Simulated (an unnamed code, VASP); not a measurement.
## Two plane-wave programs on Fe

```
Fe
1.0
     2.43416    0.00000    0.00000
    -1.21708    2.10804    0.00000
     0.00000    0.00000    3.76510
Fe
2
Direct
  0.33333 0.66667 0.25000
  0.66667 0.33333 0.75000
```

Change from the starting cell: strain -0.0200 x Voigt [0, 0, 1, 0, 0, 0], atoms carried along.

Alike in both runs: task single point; functional PBEsol; k mesh 24 × 24 × 12; occupations gaussian, width 0.15 eV; no spin polarisation.

|  | VASP | unnamed code |
| --- | --- | --- |
| version | VASP 6.6.1 | unnamed code |
| potentials or method | VASP PAW PBE potentials, release 64 (Fe_sv) | scalar-relativistic, plane waves, PAW |
| plane-wave cutoff (eV) | 690 | 420 |
| valence electrons in the cell | 32 | 32 |

|  | VASP | unnamed code | unnamed code less VASP |
| --- | --- | --- | --- |
| gap on the k mesh at the Fermi level (eV) | none | none | - |
| pressure (GPa) | 3.8 | 5.7 | +1.99 |
| traceless stress, the component that is largest in VASP (GPa) | 7.63 | 7.70 | +0.074 |

VASP's potentials were made for PBE, not for PBEsol. A gap of «none» marks a metal or a gap that the smearing closes.
